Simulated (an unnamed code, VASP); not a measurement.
**Two plane-wave programs on BeH2**

```
Be H
1.0
     2.12473    0.00000    0.00000
     0.00000    2.12473    0.00000
     0.00000    0.00000    4.73981
Be H
1 2
Cartesian
  0.0000 0.0000 0.0000
  1.0624 1.0624 0.9910
  1.0624 1.0624 3.7489
```

Change from the starting cell: species swapped into the FeSi2 type (P4/mmm, No. 123).

Alike in both runs: functional PBE; k mesh 6 × 6 × 3; occupations gaussian, width 0.15 eV; no spin polarisation.

The unnamed code relaxed the structure, and its values are those at the end. VASP's run is a single point on that final structure, the one shown.

|  | VASP | unnamed code |
| --- | --- | --- |
| version | VASP 6.6.1 | unnamed code |
| potentials or method | VASP PAW PBE potentials, release 64 (Be, H), cutoff 600 eV | scalar-relativistic, plane waves, PAW |
| valence electrons in the cell | 4 | 4 |

```tsv
	VASP	unnamed code	unnamed code less VASP
gap on the k mesh at the Fermi level (eV)	none	none	-
pressure (GPa)	0.0	0.0	0.00
```

A gap of «none» marks a metal or a gap that the smearing closes.

The k mesh is coarse, so the values compare programs but aren't converged.

How long it took:

- unnamed code: 2.5 s of wall time on 1 thread of an Intel Xeon 6975P-C (Granite Rapids), started by `dft run input.yaml --threads 1 --pin off --max-ram 2560MiB --backend cpu --events-out ev --progress --plain --runs-dir out`.

Each time is that of a single run on a host shared with other jobs, which can slow it. The unnamed code's time covers its whole relaxation, of 11 steps. The unnamed code was a development build.
